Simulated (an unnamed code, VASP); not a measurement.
**WS2: VASP beside the unnamed code**

```
CELL_PARAMETERS angstrom
1.57860 0.91141 6.03931
-1.57860 0.91141 6.03931
0.00000 -1.82281 6.03931
ATOMIC_POSITIONS crystal
W 0.00066 0.00066 0.00066
S 0.24722 0.24722 0.24722
S 0.42082 0.42082 0.42082
```

Alike in both runs: task single point; functional r2SCAN; k mesh 12 × 12 × 12; occupations gaussian, width 0.02 eV; no spin polarisation.

|  | VASP | unnamed code |
| --- | --- | --- |
| version | VASP 6.6.1 | unnamed code |
| potentials or method | VASP PAW PBE potentials, release 64 (W_sv, S) | scalar-relativistic, plane waves, PAW |
| plane-wave cutoff (eV) | 550 | 500 |
| valence electrons in the cell | 26 | 26 |

The unnamed code gave:

```
gap on the k mesh at the Fermi level (eV) : 1.02
least direct gap on the mesh (eV)         : 2.04
```

Q: Which values does VASP return?

A: gap on the k mesh at the Fermi level (eV): 1.04; least direct gap on the mesh (eV): 2.05.

VASP's potentials were made for PBE, not for r2SCAN.

Neither program's run includes spin-orbit coupling.

Time and hardware:

- unnamed code: 38 s of wall time on 1 thread of an Arm Neoverse V1, started by `dft run input.yaml --threads 1 --pin off --max-ram 2560MiB --backend cpu --events-out ev --progress --plain --runs-dir out`.

Each time is that of a single run on a host shared with other jobs, which can slow it. A run may also have computed things that aren't shown. The unnamed code was a development build. These times show the scale of the cost.
